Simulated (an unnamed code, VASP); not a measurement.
## ZnSe in VASP and in the unnamed code

```
CELL_PARAMETERS angstrom
0.00000 2.88938 2.88938
2.88938 0.00000 2.88938
2.88938 2.88938 0.00000
ATOMIC_POSITIONS crystal
Se 0.75000 0.75000 0.75000
Zn 0.00000 0.00000 0.00000
```

Alike in both runs: task single point; functional r2SCAN50; k mesh 4 × 4 × 4; occupations fermi-dirac, width 0.05 eV; no spin polarisation.

|  | VASP | unnamed code |
| --- | --- | --- |
| version | VASP 6.6.1 | unnamed code |
| potentials or method | VASP PAW PBE potentials, release 64 (Se, Zn) | unnamed-code PAW |
| plane-wave cutoff (eV) | 520 | 500 |
| valence electrons in the cell | 18 | 28 |

The unnamed code gave:

- gap on the k mesh at the Fermi level (eV): 4.77
- least direct gap on the mesh (eV): 4.77
- pressure (GPa): -3.6

Task: Which values does VASP return?

Result: gap on the k mesh at the Fermi level (eV): 4.83; least direct gap on the mesh (eV): 4.83; pressure (GPa): -4.1.

VASP's potentials were made for PBE, not for r2SCAN50. The functional is the same, so the differences come from potentials, cutoffs and numerics. VASP's potentials hold 18 valence electrons a cell and the unnamed code's 28, so a difference there can come from the potentials and not from the codes.

The k mesh is coarse, so the values compare programs but aren't converged.

Run times:

|  | VASP | unnamed code |
| --- | --- | --- |
| wall time | not given | 16 s |
| run on | 1 core | 2 threads |
| processor | Intel Xeon Platinum 8259CL (Skylake/Cascade Lake) | Arm Neoverse V1 |
| launch command | `mpirun -np 1 vasp_std > vasp.out` | `dft run input.yaml --threads 2 --pin off --max-ram 5632MiB --backend cpu --events-out ev --progress --plain --runs-dir out` |

Each run was timed once on a host shared with other jobs, which can slow it. A time includes anything else that the run computed. The unnamed code was a development build. These times show the scale of the cost.
